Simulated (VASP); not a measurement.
# Au (Fm-3m) in VASP: a series of runs

The runs below take Au through single point, with LDA.

All numbers are computed with VASP 6.6.1; they aren't measurements. Logs are shortened: lines on timing, memory, paths and dates and some standing lists are left out, and cuts for length are marked.

## Step 1: The cell of the first run

The structure is cubic, space group Fm-3m (No. 225). Conventional cell: a = 3.937 Å, b = 3.937 Å, c = 3.937 Å, α = 90.00°, β = 90.00°, γ = 90.00°. Au (site symmetry m-3m) has 12 Au at 2.78 Å within 3.7 Å.

## Step 2: Single point, LDA (15.26 Å³/atom)

The input, INCAR:

```
ALGO = Normal
EDIFF = 1E-6
ENCUT = 500
GGA = CA
GGA_COMPAT = F
ISIF = 2
ISMEAR = 0
LASPH = T
LCHARG = T
LELF = T
LREAL = F
LVHAR = T
LWAVE = F
NBANDS = 12
NELM = 120
PREC = Accurate
SIGMA = 0.05
```

The input, KPOINTS:

```
k-points
0
Gamma
  22 22 22
```

The input, POSCAR:

```
Au
1.0
    0.0000000000      1.9686328552      1.9686328552
    1.9686328552      0.0000000000      1.9686328552
    1.9686328552      1.9686328552      0.0000000000
Au
1
Direct
    0.0000000000      0.0000000000      0.0000000000
```

Potentials or basis: VASP PAW LDA potentials, release 64 (Au).

On the command line:

```
> cat potpaw_LDA.64/Au/POTCAR > POTCAR
> mpirun -np 1 vasp_std > vasp.out
```

OUTCAR:

```text
EDIFF = 1E-6
   ENCUT = 500
   GGA = CA
   ISIF = 2
   ISMEAR = 0
   LASPH = T
   LREAL = F
   NELM = 120
   PREC = Accurate

 ion  position               nearest neighbor table
   1  0.000  0.000  0.000-

  LATTYP: Found a face centered cubic cell.
 ALAT       =     3.9372657104

  Lattice vectors:

 A1 = (   0.0000000000,   1.9686328552,   1.9686328552)
 A2 = (   1.9686328552,   0.0000000000,   1.9686328552)
 A3 = (   1.9686328552,   1.9686328552,   0.0000000000)

Analysis of symmetry for initial positions (statically):
=====================================================================
 Subroutine PRICEL returns:
 Original cell was already a primitive cell.

 Routine SETGRP: Setting up the symmetry group for a
 face centered cubic supercell.

 Subroutine GETGRP returns: Found 48 space group operations
 (whereof 48 operations were pure point group operations)
 out of a pool of 48 trial point group operations.

The static configuration has the point symmetry O_h .

Analysis of symmetry for dynamics (positions and initial velocities):
=====================================================================
 Subroutine PRICEL returns:
 Original cell was already a primitive cell.

 Routine SETGRP: Setting up the symmetry group for a
 face centered cubic supercell.

 Subroutine GETGRP returns: Found 48 space group operations
 (whereof 48 operations were pure point group operations)
 out of a pool of 48 trial point group operations.

The dynamic configuration has the point symmetry O_h .

 Subroutine INISYM returns: Found 48 space group operations
 (whereof 48 operations are pure point group operations),
 and found     1 'primitive' translations

----------------------------------------------------------------------------------------

                                     Primitive cell

  volume of cell :      15.2589

  direct lattice vectors                    reciprocal lattice vectors
     0.000000000  1.968632855  1.968632855    -0.253983367  0.253983367  0.253983367
     1.968632855  0.000000000  1.968632855     0.253983367 -0.253983367  0.253983367
     1.968632855  1.968632855  0.000000000     0.253983367  0.253983367 -0.253983367

  length of vectors
     2.784067283  2.784067283  2.784067283     0.439912095  0.439912095  0.439912095

  position of ions in fractional coordinates (direct lattice)
     0.000000000  0.000000000  0.000000000

  ion indices of the primitive-cell ions
   primitive index   ion index
                 1           1

----------------------------------------------------------------------------------------

 KPOINTS: k-points

[... 78 lines left out ...]
   NELECT =      11.0000    total number of electrons
   NUPDOWN=      -1.0000    fix difference up-down
   EMIN   =  10.00;   EMAX   =-10.00  energy-range for DOS
   EFERMI =   0.00;   METHOD = LEGACY
   ISMEAR =     0;   SIGMA  =   0.05  broadening in eV -4-tet -1-fermi 0-gaus
   EFERMI_NEDOS =   21; number of points for ismear=-14 and -15
   IALGO  =     38    algorithm
   IMIX   =      4    mixing-type and parameters
     AMIX     =   0.40;   BMIX     =  1.00
     AMIX_MAG =   1.60;   BMIX_MAG =  1.00
  volume/ion in A,a.u.               =      15.26       102.97
  Fermi-wavevector in a.u.,A,eV,Ry     =   1.467904  2.773936 29.317048  2.154742
  Thomas-Fermi vector in A             =   2.583466
   LORBIT       =      0    0 simple, 1 ext, 2 COOP (PROOUT), +10 PAW based schemes
   GGA     = CA    functional components
   LHFCALC =     F    Hartree Fock is set to
   AEXX    =    0.0000 exact exchange contribution
   IVDW    =     0    specifies the selected vdW correction
   LEPSILON=     F    determine dielectric tensor
   LRPA    =     F    only Hartree local field effects (RPA)
 non-spin polarized calculation
 Gauss-broadening in eV      SIGMA  =   0.05
  energy-cutoff  :      500.00
  volume of cell :       15.26
 maximum number of plane-waves:       396
   NGX = 11   NGY = 11   NGZ = 11

 number of electron      11.0000002 magnetization

 Free energy of the ion-electron system (eV)
  ---------------------------------------------------
  ext. energy  EPLUGINS =         0.00000000
  ---------------------------------------------------
  free energy    TOTEN  =        -4.36355450 eV

  energy without entropy =       -4.36327076  energy(sigma->0) =       -4.36341263

 E-fermi :  11.2792     XC(G=0): -13.6311

 val. band max:       11.2572197745   @ k =   0.5000   0.2727   0.1364
 cond. band min:      11.2840497349   @ k =   0.4545   0.4545   0.0000
 fundamental gap:      0.0268299604
 Fermi energy:        11.2791709090

 k-point     1 :       0.0000    0.0000    0.0000
  band No.  band energies     occupation
      1       0.1300      2.00000
      2       5.9150      2.00000
      3       5.9150      2.00000
      4       5.9150      2.00000
      5       7.7801      2.00000
      6       7.7801      2.00000
      7      25.5345      0.00000
      8      30.1351      0.00000
      9      30.1351      0.00000
     10      30.1351      0.00000
     11      35.5388      0.00000
     12      41.5024      0.00000
[... 331 lines left out ...]
 k-point    24 :      -0.4545    0.0455    0.0000
  band No.  band energies     occupation
      1       2.8929      2.00000
      2       5.8358      2.00000
      3       5.9196      2.00000
      4       8.5992      2.00000
      5       9.1608      2.00000
      6      10.2346      2.00000
      7      15.2458      0.00000
      8      25.1500      0.00000
      9      28.7531      0.00000
     10      29.2238      0.00000
     11      37.7126      0.00000
     12      37.9550      0.00000

 [... further k-points ...]

------------------------ aborting loop because EDIFF is reached ----------------------------------------

  FORCE on cell =-STRESS in cart. coord.  units (eV):
  Direction    XX          YY          ZZ          XY          YZ          ZX
  --------------------------------------------------------------------------------------
  -------------------------------------------------------------------------------------
  Total        2.0039219      2.0039219      2.0039219     -0.0000000      0.0000000     -0.0000000
  in kB      210.4103947    210.4103947    210.4103947     -0.0000000      0.0000000     -0.0000000
  external PRESSURE =     210.4103947 kB  Pullay stress =       0.0000000 kB

 VOLUME and BASIS-vectors are now :
 -----------------------------------------------------------------------------
  energy-cutoff  :      500.00
  volume of cell :       15.26
      direct lattice vectors                 reciprocal lattice vectors
     0.000000000  1.968632855  1.968632855    -0.253983367  0.253983367  0.253983367
     1.968632855  0.000000000  1.968632855     0.253983367 -0.253983367  0.253983367
     1.968632855  1.968632855  0.000000000     0.253983367  0.253983367 -0.253983367

 POSITION                                       TOTAL-FORCE (eV/Angst)
 -----------------------------------------------------------------------------------
      0.00000      0.00000      0.00000        -0.000000     -0.000000      0.000000
 -----------------------------------------------------------------------------------
    total drift:                                0.000000      0.000000      0.000000

  FREE ENERGIE OF THE ION-ELECTRON SYSTEM (eV)
  ---------------------------------------------------
  free  energy   TOTEN  =        -4.3635544985 eV

  energy  without entropy=       -4.3632707556  energy(sigma->0) =       -4.36341263
```

OSZICAR:

```text
N       E                     dE             d eps       ncg     rms          rms(c)
DAV:   1     0.481716222079E+02    0.48172E+02   -0.55395E+03  8216   0.802E+02
DAV:   2    -0.400822187948E+01   -0.52180E+02   -0.49604E+02  9344   0.190E+02
DAV:   3    -0.468185784449E+01   -0.67364E+00   -0.67320E+00  9444   0.207E+01
DAV:   4    -0.468395445841E+01   -0.20966E-02   -0.20965E-02  9528   0.133E+00
DAV:   5    -0.468396765792E+01   -0.13200E-04   -0.13200E-04  9656   0.989E-02    0.136E+01
DAV:   6    -0.439962634744E+01    0.28434E+00   -0.65804E-01  8572   0.670E+00    0.809E+00
DAV:   7    -0.436743231457E+01    0.32194E-01   -0.98042E-02  9212   0.254E+00    0.304E+00
DAV:   8    -0.436355946097E+01    0.38729E-02   -0.48094E-03  8784   0.679E-01    0.315E-01
DAV:   9    -0.436355377312E+01    0.56879E-05   -0.22206E-05  9464   0.449E-02    0.116E-02
DAV:  10    -0.436355449847E+01   -0.72536E-06   -0.11515E-06  8808   0.771E-03
   1 F= -.43635545E+01 E0= -.43634126E+01  d E =-.283743E-03
```

Wall time 33 s (1 thread of Intel Xeon 8481C, shared host); peak memory 0.16 GiB.

Results:

- Free energy: -4.3636 eV
- Pressure: 21.0 GPa
- Band gap on the k mesh: zero (an odd number of electrons rules out a gap without spin polarisation)

Caveat: the cell stands under pressure; spin-orbit coupling is left out, which moves the levels of the heavy elements.

## Step 3: Single point, LDA (14.41 Å³/atom)

This run uses another cell than the first one, of 14.41 Å³/atom.

The input, INCAR:

```
SYSTEM = Au
PREC = Accurate
ENCUT = 500
EDIFF = 1E-6
ISMEAR = 0
SIGMA = 0.05
LREAL = .False.
LASPH = .True.
NELM = 120
ALGO = Normal
ISIF = 2
LWAVE = .False.
LCHARG = .False.
GGA = CA
NBANDS = 12
GGA_COMPAT = .False.
```

The input, KPOINTS:

```
regular mesh
0
Gamma
  22 22 22
  0 0 0
```

The input, POSCAR:

```
Au
1.0
    0.0000000000      1.9314799356      1.9314799356
    1.9314799356      0.0000000000      1.9314799356
    1.9314799356      1.9314799356      0.0000000000
Au
1
Direct
    0.0000000000      0.0000000000      0.0000000000
```

Potentials or basis: VASP PAW LDA potentials, release 64 (Au).

On the command line:

```
> cat potpaw_LDA.64/Au/POTCAR > POTCAR
> mpirun -np 1 vasp_std > vasp.out
```

Wall time 27 s (1 thread of Intel Xeon 8481C, shared host); peak memory 0.16 GiB.

It converged, with:

```
Free energy            : -4.2010 eV
Pressure               : 41.3 GPa
Band gap on the k mesh : zero (an odd number of electrons rules out a gap without spin polarisation)
```

Levels at points of the mesh, in eV from the Fermi level:
| k point | band 4 | band 5 | band 6 | band 7 | band 8 | band 9 |
| --- | --- | --- | --- | --- | --- | --- |
| (0.00, 0.00, 0.00) | -5.81 | -3.75 | -3.75 | 14.01 | 18.95 | 18.95 |
| (0.50, 0.00, 0.00) | -2.14 | -2.14 | -1.90 | 4.01 | 13.51 | 18.14 |
| (0.50, 0.50, 0.00) | -1.70 | -1.70 | 0.41 | 7.21 | 10.30 | 10.30 |

Caveat: the cell stands under pressure; spin-orbit coupling is left out, which moves the levels of the heavy elements.

The gap in the log of VASP goes by the Fermi energy; the results here count the filled bands.